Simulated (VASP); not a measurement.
# VN2 in VASP: further runs

Runs on VN2. Level: PBE. Tasks: single point.

Everything below comes from runs of VASP 6.6.1. Logs are shortened: lines on timing, memory, paths and dates and some standing lists are left out, and cuts for length are marked.

### Step 1. The cell of the first run

The structure is tetragonal, space group I4/m (No. 87). Conventional cell: a = 4.301 Å, b = 4.301 Å, c = 4.984 Å, α = 90.00°, β = 90.00°, γ = 90.00°. Within 2.8 Å of V (site symmetry 4) lie 8 N at 2.13 to 2.14 Å and 2 V at 2.47 to 2.51 Å. Within 1.8 Å of N (site symmetry m) lie 1 N at 1.38 Å.

### Step 2. Single point, PBE

Input file INCAR:

```
SYSTEM = VN2
ALGO = Normal
EDIFF = 1E-7
ENCUT = 520
GGA = PE
ISIF = 2
ISMEAR = 0
LASPH = .True.
LCHARG = .False.
LREAL = .False.
LWAVE = .False.
NBANDS = 32
NELM = 100
PREC = Accurate
SIGMA = 0.1
```

Input file KPOINTS:

```
k-points
0
Gamma
  6 6 6
  0 0 0
```

Input file POSCAR:

```
VN2
1.0
   -2.1505652005      2.1505632707      2.4921198226
    2.1505619713     -2.1505652885      2.4921187767
    2.1505650145      2.1505651024     -2.4921215645
V N
2 4
Direct
    0.2538493228      0.2409312300      0.0010277704
    0.7493266818      0.7364081975      0.0010275910
    0.1152016571      0.6020872353      0.7280637570
    0.6150049772      0.8750508965      0.5008314827
    0.8879692967      0.3752470408      0.2739916710
    0.3881650277      0.1022829243      0.5012237338
```

Potentials or basis: VASP PAW PBE potentials, release 64 (V_sv, N).

Run with:

```
> cat potpaw_PBE.64/V_sv/POTCAR potpaw_PBE.64/N/POTCAR > POTCAR
> mpirun -np 1 vasp_std > vasp.out
```

OUTCAR:

```text
SYSTEM = VN2
   EDIFF = 1E-7
   ENCUT = 520
   GGA = PE
   ISIF = 2
   ISMEAR = 0
   LASPH = .True.
   LREAL = .False.
   NELM = 100
   PREC = Accurate

 ion  position               nearest neighbor table
   1  0.254  0.241  0.001-   4 2.13   5 2.13   3 2.13   6 2.13   3 2.14   4 2.14   5 2.14   6 2.14
                             2 2.47   2 2.51
   2  0.749  0.736  0.001-   6 2.13   3 2.13   5 2.13   4 2.13   6 2.14   5 2.14   3 2.14   4 2.14
                             1 2.47   1 2.51
   3  0.115  0.602  0.728-   5 1.38   1 2.13   2 2.13   2 2.14   1 2.14
   4  0.615  0.875  0.501-   6 1.38   1 2.13   2 2.13   2 2.14   1 2.14
   5  0.888  0.375  0.274-   3 1.38   1 2.13   2 2.13   2 2.14   1 2.14
   6  0.388  0.102  0.501-   4 1.38   1 2.13   2 2.13   2 2.14   1 2.14

  LATTYP: Found a body centered tetragonal cell.
 ALAT       =     4.3011269858
 C/A-ratio  =     1.1588215404

  Lattice vectors:

 A1 = (  -2.1505652005,   2.1505632707,   2.4921198226)
 A2 = (   2.1505619713,  -2.1505652885,   2.4921187767)
 A3 = (   2.1505650145,   2.1505651024,  -2.4921215645)

Analysis of symmetry for initial positions (statically):
=====================================================================
 Subroutine PRICEL returns:
 Original cell was already a primitive cell.

 Routine SETGRP: Setting up the symmetry group for a
 body centered tetragonal supercell.

 Subroutine GETGRP returns: Found  8 space group operations
 (whereof  1 operations were pure point group operations)
 out of a pool of 16 trial point group operations.

The static configuration has the point symmetry C_1 .
 The point group associated with its full space group is C_4h.

Analysis of symmetry for dynamics (positions and initial velocities):
=====================================================================
 Subroutine PRICEL returns:
 Original cell was already a primitive cell.

 Routine SETGRP: Setting up the symmetry group for a
 body centered tetragonal supercell.

 Subroutine GETGRP returns: Found  8 space group operations
 (whereof  1 operations were pure point group operations)
 out of a pool of 16 trial point group operations.

The dynamic configuration has the point symmetry C_1 .
 The point group associated with its full space group is C_4h.

 Subroutine INISYM returns: Found  8 space group operations
 (whereof  1 operations are pure point group operations),
 and found     1 'primitive' translations

----------------------------------------------------------------------------------------

                                     Primitive cell

  volume of cell :      46.1035
[... 97 lines left out ...]
   EDIFF  = 0.1E-06   stopping-criterion for ELM
   LREAL  =      F    real-space projection
   EDIFFG = 0.1E-05   stopping-criterion for IOM
   NSW    =      0    number of steps for IOM
   IBRION =     -1    ionic relax: 0-MD 1-quasi-New 2-CG
   NFREE  =      0    steps in history (QN), initial steepest desc. (CG)
   ISIF   =      2    stress and relaxation
   ISYM   =      2    0-nonsym 1-usesym 2-fastsym
   POTIM  = 0.5000    time-step for ionic-motion
   TEBEG  =    0.0;   TEEND  =   0.0 temperature during run
   PSTRESS=    0.0 pullay stress
   NELECT =      46.0000    total number of electrons
   NUPDOWN=      -1.0000    fix difference up-down
   EMIN   =  10.00;   EMAX   =-10.00  energy-range for DOS
   EFERMI =   0.00;   METHOD = LEGACY
   ISMEAR =     0;   SIGMA  =   0.10  broadening in eV -4-tet -1-fermi 0-gaus
   EFERMI_NEDOS =   21; number of points for ismear=-14 and -15
   IALGO  =     38    algorithm
   IMIX   =      4    mixing-type and parameters
     AMIX     =   0.40;   BMIX     =  1.00
     AMIX_MAG =   1.60;   BMIX_MAG =  1.00
  volume/ion in A,a.u.               =       7.68        51.85
  Fermi-wavevector in a.u.,A,eV,Ry     =   1.635873  3.091352 36.410289  2.676081
  Thomas-Fermi vector in A             =   2.727274
   LORBIT       =      0    0 simple, 1 ext, 2 COOP (PROOUT), +10 PAW based schemes
   GGA     = PE    functional components
   LHFCALC =     F    Hartree Fock is set to
   AEXX    =    0.0000 exact exchange contribution
   IVDW    =     0    specifies the selected vdW correction
   LEPSILON=     F    determine dielectric tensor
   LRPA    =     F    only Hartree local field effects (RPA)
 non-spin polarized calculation
 Gauss-broadening in eV      SIGMA  =   0.10
  energy-cutoff  :      520.00
  volume of cell :       46.10
 maximum number of plane-waves:      1268
 NGX is ok and might be reduce to    30
   NGX = 15   NGY = 15   NGZ = 15

 number of electron      46.0000003 magnetization

 Free energy of the ion-electron system (eV)
  ---------------------------------------------------
  ext. energy  EPLUGINS =         0.00000000
  ---------------------------------------------------
  free energy    TOTEN  =       -53.35384326 eV

  energy without entropy =      -53.34152031  energy(sigma->0) =      -53.34768178

 E-fermi :  11.4424     XC(G=0): -13.6595

 val. band max:       11.4226319262   @ k =  -0.1667   0.5000   0.1667
 cond. band min:      11.4436125918   @ k =   0.5000   0.5000   0.3333
 fundamental gap:      0.0209806656
 Fermi energy:        11.4424196755

 k-point     1 :       0.0000    0.0000    0.0000
  band No.  band energies     occupation
      1     -54.1519      2.00000
      2     -53.9905      2.00000
      3     -28.2324      2.00000
      4     -28.0059      2.00000
      5     -28.0059      2.00000
      6     -27.9959      2.00000
[... 829 lines left out ...]
     31      14.6451      0.00000
     32      15.1275      0.00000

 [... further k-points ...]
[... 5 lines left out ...]
  --------------------------------------------------------------------------------------
  -------------------------------------------------------------------------------------
  Total        0.2274455      0.2274456      0.1665286     -0.0000006     -0.0000002     -0.0000003
  in kB        7.9041356      7.9041407      5.7871658     -0.0000203     -0.0000055     -0.0000089
  external PRESSURE =       7.1984807 kB  Pullay stress =       0.0000000 kB

 VOLUME and BASIS-vectors are now :
 -----------------------------------------------------------------------------
  energy-cutoff  :      520.00
  volume of cell :       46.10
      direct lattice vectors                 reciprocal lattice vectors
    -2.150565200  2.150563271  2.492119823     0.000000140  0.232497211  0.200632544
     2.150561971 -2.150565289  2.492118777     0.232497334  0.000000091  0.200632600
     2.150565015  2.150565102 -2.492121565     0.232497214  0.232497139  0.000000245

 POSITION                                       TOTAL-FORCE (eV/Angst)
 -----------------------------------------------------------------------------------
     -0.02557      0.02999      1.23049         0.000000      0.000000     -0.011693
     -0.02557      0.02999      3.70007        -0.000000     -0.000000      0.011693
      2.61283      0.51867     -0.02685         0.035027      0.029804     -0.000000
      1.63631      0.51782      2.46526        -0.029804      0.035027      0.000000
     -0.51341      1.69188      2.46527        -0.035027     -0.029804      0.000000
      0.46311      1.69272     -0.02686         0.029804     -0.035027     -0.000000
 -----------------------------------------------------------------------------------
    total drift:                                0.002195      0.001736      0.036281

  FREE ENERGIE OF THE ION-ELECTRON SYSTEM (eV)
  ---------------------------------------------------
  free  energy   TOTEN  =       -53.3538432580 eV

  energy  without entropy=      -53.3415203104  energy(sigma->0) =      -53.34768178
```

stdout:

```text
POSCAR found type information on POSCAR V N
 POSCAR found :  2 types and       6 ions
 scaLAPACK will be used
 LDA part: xc-table for (Slater+PW92), standard interpolation
 POSCAR, INCAR and KPOINTS ok, starting setup
 FFT: planning ... GRIDC
 FFT: planning ... GRID_SOFT
 FFT: planning ... GRID
 WAVECAR not read
 entering main loop
```

Run time: 32 s. Hardware: 1 thread of Intel Xeon 6975P-C (Granite Rapids), shared host; peak memory 0.19 GiB.

Results:

| Property | Result |
| --- | --- |
| Free energy | -53.3538 eV |
| Pressure | 0.7 GPa |
| Largest force | 0.046 eV/Å |
| Band gap on the k mesh | zero (bands 23 and 24 overlap by 0.29 eV) |

Forces on the atoms (eV/Å):
```
V    0.000  0.000 -0.012
V    0.000  0.000  0.012
N    0.035  0.030  0.000
N   -0.030  0.035  0.000
N   -0.035 -0.030  0.000
N    0.030 -0.035  0.000
```

Stress tensor (GPa, compression positive):
```
0.79 0.00 0.00
0.00 0.79 0.00
0.00 0.00 0.58
```

Caveat: the run has no spin polarisation. With open d or f shells a metallic result of PBE can be an artefact of self-interaction; +U or a hybrid may open a gap.

### Step 3. Single point, PBE

This run uses another cell than the first one, of 51.85 Å³/atom.

Input file INCAR:

```
SYSTEM = VN2
PREC = Accurate
ENCUT = 520
EDIFF = 1E-6
ISMEAR = 0
SIGMA = 0.1
LREAL = .False.
LASPH = .True.
NELM = 100
ALGO = Normal
ISIF = 2
LWAVE = .False.
LCHARG = .False.
GGA = PE
NBANDS = 32
```

Input file KPOINTS:

```
Automatic mesh
0
Gamma
  4 4 4
  0 0 0
```

Input file POSCAR:

```
VN2
1.0
   -4.0643300824      4.0643300824      4.7079710569
    4.0643300824     -4.0643300824      4.7079710569
    4.0643300824      4.0643300824     -4.7079710569
V N
2 4
Direct
    0.2500000000      0.2500000000      0.0000000000
    0.7500000000      0.7500000000      0.0000000000
    0.1151000000      0.6151000000      0.7302000000
    0.6151000000      0.8849000000      0.5000000000
    0.8849000000      0.3849000000      0.2698000000
    0.3849000000      0.1151000000      0.5000000000
```

Potentials or basis: VASP PAW PBE potentials, release 64 (V_sv, N).

Run with:

```
> cat potpaw_PBE.64/V_sv/POTCAR potpaw_PBE.64/N/POTCAR > POTCAR
> mpirun -np 1 vasp_std > vasp.out
```

OUTCAR:

```text
SYSTEM = VN2
   PREC = Accurate
   ENCUT = 520
   EDIFF = 1E-6
   ISMEAR = 0
   LREAL = .False.
   LASPH = .True.
   NELM = 100
   ISIF = 2
   GGA = PE

 ion  position               nearest neighbor table
   1  0.250  0.250  0.000-
   2  0.750  0.750  0.000-
   3  0.115  0.615  0.730-
   4  0.615  0.885  0.500-
   5  0.885  0.385  0.270-
   6  0.385  0.115  0.500-

  LATTYP: Found a body centered tetragonal cell.
 ALAT       =     8.1286601648
 C/A-ratio  =     1.1583633616

  Lattice vectors:

 A1 = (  -4.0643300824,   4.0643300824,   4.7079710569)
 A2 = (   4.0643300824,  -4.0643300824,   4.7079710569)
 A3 = (   4.0643300824,   4.0643300824,  -4.7079710569)

Analysis of symmetry for initial positions (statically):
=====================================================================
 Subroutine PRICEL returns:
 Original cell was already a primitive cell.

 Routine SETGRP: Setting up the symmetry group for a
 body centered tetragonal supercell.

 Subroutine GETGRP returns: Found 16 space group operations
[... 162 lines left out ...]

 E-fermi :  -2.8152     XC(G=0):  -5.4059

 val. band max:       -2.8161588332   @ k =   0.5000   0.5000   0.0000
 cond. band min:      -2.8122031815   @ k =   0.5000   0.5000   0.2500
 fundamental gap:      0.0039556517
 Fermi energy:        -2.8152217571

 k-point     1 :       0.0000    0.0000    0.0000
  band No.  band energies     occupation
      1     -67.5725      2.00000
      2     -67.5724      2.00000
      3     -41.4684      2.00000
      4     -41.4684      2.00000
      5     -41.4684      2.00000
      6     -41.4684      2.00000
[... 444 lines left out ...]
     31      -2.4971      0.00001
     32      -2.4971      0.00001

------------------------ aborting loop because EDIFF is reached ----------------------------------------

  FORCE on cell =-STRESS in cart. coord.  units (eV):
  Direction    XX          YY          ZZ          XY          YZ          ZX
  --------------------------------------------------------------------------------------
  -------------------------------------------------------------------------------------
  Total      -15.9890241    -15.9890241    -10.5311611      0.0000000      0.0000000      0.0000000
  in kB      -82.3494721    -82.3494721    -54.2394303      0.0000000      0.0000000      0.0000000
  external PRESSURE =     -72.9794582 kB  Pullay stress =       0.0000000 kB

 VOLUME and BASIS-vectors are now :
 -----------------------------------------------------------------------------
  energy-cutoff  :      520.00
  volume of cell :      311.08
      direct lattice vectors                 reciprocal lattice vectors
    -4.064330082  4.064330082  4.707971057     0.000000000  0.123021504  0.106202862
     4.064330082 -4.064330082  4.707971057     0.123021504  0.000000000  0.106202862
     4.064330082  4.064330082 -4.707971057     0.123021504  0.123021504  0.000000000

 POSITION                                       TOTAL-FORCE (eV/Angst)
 -----------------------------------------------------------------------------------
      0.00000      0.00000      2.35399         0.000000     -0.000000      0.000000
      0.00000      0.00000      7.06196         0.000000      0.000000      0.000000
      4.99994      0.93561      0.00000        -1.165250     -1.165250     -0.000000
      3.12872      0.93561      4.70797         1.165250     -1.165250      0.000000
     -0.93561      3.12872      4.70797         1.165250      1.165250     -0.000000
      0.93561      3.12872      0.00000        -1.165250      1.165250      0.000000
 -----------------------------------------------------------------------------------
    total drift:                                0.000000      0.000000     -0.000000

  FREE ENERGIE OF THE ION-ELECTRON SYSTEM (eV)
  ---------------------------------------------------
  free  energy   TOTEN  =       -13.0011334107 eV

  energy  without entropy=      -12.7084018382  energy(sigma->0) =      -12.85476762
```

OSZICAR:

```text
N       E                     dE             d eps       ncg     rms          rms(c)
DAV:   1     0.348086617836E+03    0.34809E+03   -0.23156E+04  1064   0.117E+03
[... 33 lines left out ...]
DAV:  35    -0.130011471552E+02   -0.21857E-04   -0.23121E-05   944   0.154E-02    0.195E-01
DAV:  36    -0.130010804656E+02    0.66690E-04   -0.16851E-04  1104   0.399E-02    0.134E-01
DAV:  37    -0.130011482595E+02   -0.67794E-04   -0.13313E-05   904   0.252E-02    0.160E-01
DAV:  38    -0.130011196202E+02    0.28639E-04   -0.11092E-04  1328   0.374E-02    0.290E-02
DAV:  39    -0.130011307807E+02   -0.11161E-04   -0.29260E-05  1240   0.202E-02    0.339E-02
DAV:  40    -0.130011326918E+02   -0.19111E-05   -0.63929E-06   824   0.120E-02    0.220E-02
DAV:  41    -0.130011334107E+02   -0.71889E-06   -0.26141E-06   520   0.607E-03
   1 F= -.13001133E+02 E0= -.12854768E+02  d E =-.292732E+00
```

stdout:

```text
POSCAR found type information on POSCAR V N
 POSCAR found :  2 types and       6 ions
 scaLAPACK will be used
 LDA part: xc-table for (Slater+PW92), standard interpolation
 POSCAR, INCAR and KPOINTS ok, starting setup
 FFT: planning ... GRIDC
 FFT: planning ... GRID_SOFT
 FFT: planning ... GRID
 WAVECAR not read
 entering main loop
```

Wall time 4.4 min (1 thread of Intel Xeon 6975P-C (Granite Rapids), shared host); peak memory 0.44 GiB.

What came out:

```yaml
Free_energy: -13.0011 eV
Pressure: -7.3 GPa
Largest_force: 1.648 eV/Å
Band_gap_on_the_k_mesh: zero (bands 23 and 24 overlap by 0.05 eV)
```

Forces on the atoms (eV/Å):
```
V    0.000  0.000  0.000
V    0.000  0.000  0.000
N   -1.165 -1.165  0.000
N    1.165 -1.165  0.000
N    1.165  1.165  0.000
N   -1.165  1.165  0.000
```

Levels at points of the mesh, in eV from the Fermi level:
```tsv
k point	band 18	band 19	band 20	band 21	band 22	band 23	band 24	band 25	band 26	band 27
(0.00, 0.00, 0.00)	-0.22	-0.14	-0.12	-0.11	-0.01	-0.01	0.05	0.07	0.08	0.08
(0.50, 0.00, 0.00)	-0.40	-0.15	-0.15	-0.09	-0.09	0.00	0.00	0.06	0.06	0.08
(0.50, 0.50, 0.00)	-0.29	-0.25	-0.24	-0.07	-0.06	0.00	0.05	0.05	0.09	0.09
(0.50, 0.50, 0.50)	-0.51	-0.27	-0.05	-0.05	0.02	0.02	0.03	0.05	0.11	0.15
```

Caveat: the cell stands under tension; the run has no spin polarisation; forces of over 1 eV/Å act on the atoms, so gaps and moduli don't describe the material at rest. With open d or f shells a metallic result of PBE can be an artefact of self-interaction; +U or a hybrid may open a gap.

The gap in the log of VASP goes by the Fermi energy; the results here count the filled bands.